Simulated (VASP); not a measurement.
A run of VASP 6.6.1 is set up as follows.

INCAR

```
PREC = Accurate
ENCUT = 420
EDIFF = 1E-6
ISMEAR = -1
SIGMA = 0.05
LREAL = False
LASPH = True
NELM = 120
ALGO = Normal
ISIF = 2
LWAVE = False
LCHARG = False
GGA = PS
NBANDS = 42
GGA_COMPAT = False
```

KPOINTS

```
regular mesh
0
Gamma
  1 2 2
```

The input POSCAR:

```
Na3B4H16
1.0
    9.7297950000      0.0000000000      0.0000000000
    0.0000000000      4.7795200000      0.0000000000
    0.0000000000      0.0000000000      6.5659040000
Na B H
3 4 16
Direct
    0.4034309048      0.6713017207      0.6169447497
    0.0949968627      0.2923724558      0.0756026893
    0.7270451227      0.1992668720      0.4337864215
    0.3001604864      0.2286212841      0.3272207452
    0.8213225459      0.2290188136      0.0787096491
    0.6785857256      0.8170904191      0.7193525827
    0.0788711376      0.8336192756      0.8159120206
    0.2474975064      0.4219042916      0.4190435925
    0.7088844112      0.1125008369      0.0938027726
    0.7962243809      0.9023291042      0.6628485582
    0.0303500742      0.6847131093      0.6962940670
    0.6575986442      0.7488408878      0.8889255767
    0.1496434406      0.8005615627      0.9690211736
    0.2403442210      0.0023014863      0.3123408445
    0.8370988289      0.4724114555      0.0412433688
    0.2975602261      0.3704137654      0.1758173741
    0.8832354639      0.1560198514      0.2161317010
    0.6360462887      1.0406902785      0.7096661785
    0.1183375395      1.0251657070      0.7134889575
    0.4126294542      0.2411330008      0.3392373693
    0.8986314717      0.2056691885      0.9169034454
    0.6116778411      0.6566140533      0.5962773748
   -0.0319739522      0.9822325254     -0.1066570574
```

Potentials or basis: VASP PAW PBE potentials, release 64 (Na_pv, B, H).

Run with:

```bash
$ cat potpaw_PBE.64/Na_pv/POTCAR potpaw_PBE.64/B/POTCAR potpaw_PBE.64/H/POTCAR > POTCAR
$ mpirun -np 1 vasp_std > vasp.out
```

(1) What does it give for the pressure?

(2) Predict the band gap on the k mesh.

(3) What does it give for the largest force?

## Answers

(1) 1.4 GPa.

(2) zero (an odd number of electrons rules out a gap without spin polarisation).

(3) 3.789 eV/Å.

Caveat: the k points lie up to 0.66 Å⁻¹ apart, too coarse for converged energies and pressures of a metal; the PAW data sets were made with another functional, which shifts forces and pressure a little; an odd number of electrons without spin polarisation forces a metal; a magnetic or distorted state may lie lower.

Run time: the PBEsol single point behind this (23 atoms in its input) needed 47 s on one MPI rank of Intel Xeon 8481C. The host was shared, so the time is rough.
